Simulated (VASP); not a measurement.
# Ca4YB4 in VASP: a series of runs

Runs on Ca4YB4. Level: PBE. Tasks: single point, relaxation of cell and atoms.

All numbers are computed with VASP 6.6.1; they aren't measurements. Logs are shortened: lines on timing, memory, paths and dates and some standing lists are left out, and cuts for length are marked.

## Step 1: The cell of the first run

Symmetry: P-3m1, No. 164, trigonal system. The conventional cell has a = 4.876 Å, b = 4.876 Å, c = 7.466 Å, α = 90.00°, β = 90.00°, γ = 120.00°. Ca (site symmetry 3m) has 3 B at 2.37 Å and 3 Ca at 2.82 Å within 3.1 Å. Within 3.0 Å of Ca (site symmetry 3m) lie 3 B at 2.27 Å and 3 Ca at 2.82 Å. Within 4.5 Å of Y (site symmetry -3m) lie 12 Ca at 3.35 to 3.43 Å and 14 B at 3.73 to 4.46 Å. B (site symmetry 2/m) has 4 Ca at 2.27 to 2.37 Å and 6 B at 2.44 Å within 3.0 Å. B (site symmetry -3m) has 6 B at 2.44 Å within 3.2 Å.

The cell was generated, and may not be a known phase.

## Step 2: Single point, PBE

File INCAR:

```
SYSTEM = Ca4YB4
PREC = Accurate ; ENCUT = 520
EDIFF = 1E-6 ; ISMEAR = 0
SIGMA = 0.1 ; LREAL = .False.
LASPH = .True. ; NELM = 80
ALGO = Fast ; ISIF = 2
LWAVE = .False. ; LCHARG = .False.
GGA = PE ; NBANDS = 42
```

File KPOINTS:

```
Automatic mesh
0
Gamma
  6 6 4
  0 0 0
```

File POSCAR:

```
Ca4YB4
1.0
    4.8759246200      0.0000000000      0.0000000000
   -2.4379623100      4.2226745900      0.0000000000
    0.0000000000      0.0000000000      7.4660645400
Ca Y B
4 1 4
Direct
    0.3333333300      0.6666666700      0.7555605100
    0.6666666700      0.3333333300      0.2444394900
    0.3333333300      0.6666666700      0.2613829900
    0.6666666700      0.3333333300      0.7386170100
    0.0000000000      0.0000000000      0.0000000000
    0.5000000000      0.0000000000      0.5000000000
    0.0000000000      0.5000000000      0.5000000000
    0.5000000000      0.5000000000      0.5000000000
    0.0000000000      0.0000000000      0.5000000000
```

Potentials or basis: VASP PAW PBE potentials, release 64 (Ca_sv, Y_sv, B).

The run is started by

```sh
cat potpaw_PBE.64/Ca_sv/POTCAR potpaw_PBE.64/Y_sv/POTCAR potpaw_PBE.64/B/POTCAR > POTCAR
mpirun -np 1 vasp_std > vasp.out
```

OUTCAR:

```text
SYSTEM = Ca4YB4
   PREC = Accurate
   ENCUT = 520
   EDIFF = 1E-6
   ISMEAR = 0
   LREAL = .False.
   LASPH = .True.
   NELM = 80
   ISIF = 2
   GGA = PE

 ion  position               nearest neighbor table
   1  0.333  0.667  0.756-   7 2.37   6 2.37   8 2.37   4 2.82   4 2.82   4 2.82   5 3.35   5 3.35
                             5 3.35
   2  0.667  0.333  0.244-   7 2.37   6 2.37   8 2.37   3 2.82   3 2.82   3 2.82   5 3.35   5 3.35
                             5 3.35
   3  0.333  0.667  0.261-   7 2.27   6 2.27   8 2.27   2 2.82   2 2.82   2 2.82   5 3.43   5 3.43
                             5 3.43
   4  0.667  0.333  0.739-   7 2.27   6 2.27   8 2.27   1 2.82   1 2.82   1 2.82   5 3.43   5 3.43
                             5 3.43
   5  0.000  0.000  0.000-   1 3.35   2 3.35   2 3.35   1 3.35   2 3.35   1 3.35   3 3.43   4 3.43
                             4 3.43   3 3.43   3 3.43   4 3.43
   6  0.500  0.000  0.500-   3 2.27   4 2.27   1 2.37   2 2.37
   7  0.000  0.500  0.500-   3 2.27   4 2.27   1 2.37   2 2.37
   8  0.500  0.500  0.500-   3 2.27   4 2.27   1 2.37   2 2.37
   9  0.000  0.000  0.500-

  LATTYP: Found a hexagonal cell.
 ALAT       =     4.8759246200
 C/A-ratio  =     1.5312100005

  Lattice vectors:

 A1 = (   4.8759246200,   0.0000000000,   0.0000000000)
 A2 = (  -2.4379623100,   4.2226745900,   0.0000000000)
 A3 = (   0.0000000000,   0.0000000000,   7.4660645400)

Analysis of symmetry for initial positions (statically):
=====================================================================
 Subroutine PRICEL returns:
 Original cell was already a primitive cell.

 Routine SETGRP: Setting up the symmetry group for a
 hexagonal supercell.

 Subroutine GETGRP returns: Found 12 space group operations
 (whereof 12 operations were pure point group operations)
 out of a pool of 24 trial point group operations.

The static configuration has the point symmetry D_3d.

Analysis of symmetry for dynamics (positions and initial velocities):
=====================================================================
 Subroutine PRICEL returns:
 Original cell was already a primitive cell.

 Routine SETGRP: Setting up the symmetry group for a
 hexagonal supercell.

 Subroutine GETGRP returns: Found 12 space group operations
 (whereof 12 operations were pure point group operations)
 out of a pool of 24 trial point group operations.

The dynamic configuration has the point symmetry D_3d.

 Subroutine INISYM returns: Found 12 space group operations
 (whereof 12 operations are pure point group operations),
 and found     1 'primitive' translations

----------------------------------------------------------------------------------------

                                     Primitive cell

  volume of cell :     153.7221

  direct lattice vectors                    reciprocal lattice vectors
     4.875924620  0.000000000  0.000000000     0.205089307  0.118408366  0.000000000
    -2.437962310  4.222674590  0.000000000     0.000000000  0.236816733  0.000000000
     0.000000000  0.000000000  7.466064540     0.000000000  0.000000000  0.133939373

  length of vectors
     4.875924620  4.875924622  7.466064540     0.236816733  0.236816733  0.133939373

  position of ions in fractional coordinates (direct lattice)
     0.333333330  0.666666670  0.755560510
     0.666666670  0.333333330  0.244439490
     0.333333330  0.666666670  0.261382990
     0.666666670  0.333333330  0.738617010
     0.000000000  0.000000000  0.000000000
     0.500000000  0.000000000  0.500000000
     0.000000000  0.500000000  0.500000000
     0.500000000  0.500000000  0.500000000
     0.000000000  0.000000000  0.500000000

  ion indices of the primitive-cell ions
   primitive index   ion index
                 1           1
                 2           2
                 3           3
                 4           4
                 5           5
                 6           6
                 7           7
                 8           8
                 9           9

----------------------------------------------------------------------------------------

 KPOINTS: Automatic mesh

Automatic generation of k-mesh.
 Grid dimensions read from file:
 generate k-points for:    6    6    4

 Generating k-lattice:

  Cartesian coordinates                     Fractional coordinates (reciprocal lattice)
     0.034181551  0.019734728  0.000000000     0.166666667  0.000000000  0.000000000
     0.000000000  0.039469455  0.000000000     0.000000000  0.166666667  0.000000000
     0.000000000  0.000000000  0.033484843     0.000000000  0.000000000  0.250000000

  Length of vectors
     0.039469455  0.039469455  0.033484843

  Shift w.r.t. Gamma in fractional coordinates (k-lattice)
     0.000000000  0.000000000  0.000000000

 Subroutine IBZKPT returns following result:
 ===========================================

 Found     24 irreducible k-points:

 Following reciprocal coordinates:
            Coordinates               Weight
  0.000000  0.000000  0.000000      1.000000
  0.166667 -0.000000  0.000000      6.000000
  0.333333 -0.000000  0.000000      6.000000
  0.500000  0.000000  0.000000      3.000000
  0.166667  0.166667  0.000000      6.000000
  0.333333  0.166667  0.000000     12.000000
[... 16 lines left out ...]
  0.333333  0.166667  0.500000     12.000000
  0.333333  0.333333  0.500000      2.000000
   k-points           NKPTS =     24   k-points in BZ     NKDIM =     24   number of bands    NBANDS=     42
   number of dos      NEDOS =    301   number of ions     NIONS =      9
   total plane-waves  NPLWV =  72576
   dimension x,y,z NGX =    36 NGY =   36 NGZ =   56
   dimension x,y,z NGXF=    72 NGYF=   72 NGZF=  112
   ions per type =               4   1   4
   NGX,Y,Z   is equivalent  to a cutoff of  12.27, 12.27, 12.47 a.u.
   NGXF,Y,Z  is equivalent  to a cutoff of  24.55, 24.55, 24.94 a.u.
 SYSTEM =  Ca4YB4
   PREC   = accura    normal or accurate (medium, high low for compatibility)
   ISTART =      0    job   : 0-new  1-cont  2-samecut
   ICHARG =      2    charge: 1-file 2-atom 10-const
   ISPIN  =      1    spin polarized calculation?
   LNONCOLLINEAR =      F non collinear calculations
   LSORBIT =      F    spin-orbit coupling
   LASPH  =      T    aspherical Exc in radial PAW
   ENCUT  =  520.0 eV  38.22 Ry    6.18 a.u.   9.07  9.07 13.88*2*pi/ulx,y,z
   NELM   =     80;   NELMIN=  2; NELMDL= -5     # of ELM steps
   EDIFF  = 0.1E-05   stopping-criterion for ELM
   LREAL  =      F    real-space projection
   EDIFFG = 0.1E-04   stopping-criterion for IOM
   NSW    =      0    number of steps for IOM
   IBRION =     -1    ionic relax: 0-MD 1-quasi-New 2-CG
   NFREE  =      0    steps in history (QN), initial steepest desc. (CG)
   ISIF   =      2    stress and relaxation
   ISYM   =      2    0-nonsym 1-usesym 2-fastsym
   POTIM  = 0.5000    time-step for ionic-motion
   TEBEG  =    0.0;   TEEND  =   0.0 temperature during run
   PSTRESS=    0.0 pullay stress
   NELECT =      63.0000    total number of electrons
   NUPDOWN=      -1.0000    fix difference up-down
   EMIN   =  10.00;   EMAX   =-10.00  energy-range for DOS
   EFERMI =   0.00;   METHOD = LEGACY
   ISMEAR =     0;   SIGMA  =   0.10  broadening in eV -4-tet -1-fermi 0-gaus
   EFERMI_NEDOS =   21; number of points for ismear=-14 and -15
   IALGO  =     68    algorithm
   IMIX   =      4    mixing-type and parameters
     AMIX     =   0.40;   BMIX     =  1.00
     AMIX_MAG =   1.60;   BMIX_MAG =  1.00
  volume/ion in A,a.u.               =      17.08       115.26
  Fermi-wavevector in a.u.,A,eV,Ry     =   1.216026  2.297956 20.119200  1.478720
  Thomas-Fermi vector in A             =   2.351394
   LORBIT       =      0    0 simple, 1 ext, 2 COOP (PROOUT), +10 PAW based schemes
   GGA     = PE    functional components
   LHFCALC =     F    Hartree Fock is set to
   AEXX    =    0.0000 exact exchange contribution
   IVDW    =     0    specifies the selected vdW correction
   LEPSILON=     F    determine dielectric tensor
   LRPA    =     F    only Hartree local field effects (RPA)
 non-spin polarized calculation
 RMM-DIIS sequential band-by-band and
 Gauss-broadening in eV      SIGMA  =   0.10
  energy-cutoff  :      520.00
  volume of cell :      153.72
 maximum number of plane-waves:      4164
   NGX = 19   NGY = 19   NGZ = 27

 number of electron      62.9999999 magnetization

 Free energy of the ion-electron system (eV)
  ---------------------------------------------------
  ext. energy  EPLUGINS =         0.00000000
  ---------------------------------------------------
  free energy    TOTEN  =       -25.90502309 eV

  energy without entropy =      -25.86549251  energy(sigma->0) =      -25.88525780

 E-fermi :   4.3534     XC(G=0): -10.1857

 val. band max:        4.3475183348   @ k =   0.5000   0.0000   0.0000
 cond. band min:       4.3599710989   @ k =   0.5000   0.0000   0.2500
 fundamental gap:      0.0124527641
 Fermi energy:         4.3534116825

 k-point     1 :       0.0000    0.0000    0.0000
  band No.  band energies     occupation
      1     -38.7087      2.00000
      2     -35.4684      2.00000
      3     -35.4580      2.00000
      4     -35.0547      2.00000
      5     -35.0444      2.00000
      6     -18.8464      2.00000
[... 34 lines left out ...]
     41       8.3809      0.00000
     42       8.3898      0.00000

 k-point     2 :       0.1667   -0.0000    0.0000
  band No.  band energies     occupation
      1     -38.7084      2.00000
      2     -35.4531      2.00000
      3     -35.4429      2.00000
      4     -35.0709      2.00000
      5     -35.0610      2.00000
      6     -18.8487      2.00000
[... 979 lines left out ...]
     41       6.9955      0.00000
     42       7.9064      0.00000

 k-point    24 :       0.3333    0.3333    0.5000
  band No.  band energies     occupation
      1     -38.7073      2.00000
      2     -35.3792      2.00000
      3     -35.3792      2.00000
      4     -35.1390      2.00000
      5     -35.1390      2.00000
      6     -18.8646      2.00000
[... 34 lines left out ...]
     41       7.8542      0.00000
     42       8.0404      0.00000

------------------------ aborting loop because EDIFF is reached ----------------------------------------

  FORCE on cell =-STRESS in cart. coord.  units (eV):
  Direction    XX          YY          ZZ          XY          YZ          ZX
  --------------------------------------------------------------------------------------
  -------------------------------------------------------------------------------------
  Total        9.9591491      9.9591491     26.2360082      0.0000000      0.0000000      0.0000000
  in kB      103.7997912    103.7997913    273.4462699      0.0000000      0.0000000      0.0000000
  external PRESSURE =     160.3486175 kB  Pullay stress =       0.0000000 kB

 VOLUME and BASIS-vectors are now :
 -----------------------------------------------------------------------------
  energy-cutoff  :      520.00
  volume of cell :      153.72
      direct lattice vectors                 reciprocal lattice vectors
     4.875924620  0.000000000  0.000000000     0.205089307  0.118408366  0.000000000
    -2.437962310  4.222674590  0.000000000     0.000000000  0.236816733  0.000000000
     0.000000000  0.000000000  7.466064540     0.000000000  0.000000000  0.133939373

 POSITION                                       TOTAL-FORCE (eV/Angst)
 -----------------------------------------------------------------------------------
     -0.00000      2.81512      5.64106         0.000000      0.000000      1.837531
      2.43796      1.40756      1.82500        -0.000000      0.000000     -1.837531
     -0.00000      2.81512      1.95150         0.000000     -0.000000     -3.536803
      2.43796      1.40756      5.51456         0.000000      0.000000      3.536803
      0.00000      0.00000      0.00000        -0.000000      0.000000     -0.000000
      2.43796      0.00000      3.73303        -0.000000      0.000000     -0.000000
     -1.21898      2.11134      3.73303        -0.000000      0.000000     -0.000000
      1.21898      2.11134      3.73303        -0.000000      0.000000     -0.000000
      0.00000      0.00000      3.73303        -0.000000      0.000000     -0.000000
 -----------------------------------------------------------------------------------
    total drift:                                0.000000     -0.000000     -0.000000

  FREE ENERGIE OF THE ION-ELECTRON SYSTEM (eV)
  ---------------------------------------------------
  free  energy   TOTEN  =       -25.9050230863 eV

  energy  without entropy=      -25.8654925114  energy(sigma->0) =      -25.88525780
```

Wall time 6.9 min (1 thread of AMD EPYC 9R45 (Zen 5), shared host); peak memory 0.32 GiB.

Results:

```
Free energy            : -25.9050 eV
Pressure               : 16.0 GPa
Largest force          : 3.537 eV/Å
Band gap on the k mesh : zero (an odd number of electrons rules out a gap without spin polarisation)
```

Forces on the atoms (eV/Å):
```
Ca   0.000  0.000  1.838
Ca   0.000  0.000 -1.838
Ca   0.000  0.000 -3.537
Ca   0.000  0.000  3.537
Y    0.000  0.000  0.000
B    0.000  0.000  0.000
B    0.000  0.000  0.000
B    0.000  0.000  0.000
B    0.000  0.000  0.000
```

Levels at points of the mesh, in eV from the Fermi level:
| k point | band 28 | band 29 | band 30 | band 31 | band 32 | band 33 | band 34 | band 35 |
| --- | --- | --- | --- | --- | --- | --- | --- | --- |
| (0.00, 0.00, 0.00) | -2.97 | -2.88 | 0.06 | 0.06 | 0.14 | 0.14 | 0.35 | 0.35 |
| (0.50, 0.00, 0.00) | -0.62 | -0.35 | -0.14 | -0.10 | -0.01 | 0.67 | 0.90 | 1.01 |
| (0.00, 0.00, 0.50) | -2.74 | -1.55 | -0.59 | -0.59 | 0.36 | 0.53 | 0.53 | 0.81 |
| (0.50, 0.00, 0.50) | -0.70 | -0.42 | -0.37 | -0.19 | -0.03 | 0.33 | 0.89 | 1.22 |

Caveat: the stress differs along the axes, from 10 to 27 GPa; an odd number of electrons without spin polarisation forces a metal; a magnetic or distorted state may lie lower.

[end of part 1 of 2]

The gap in the log of VASP goes by the Fermi energy; the results here count the filled bands.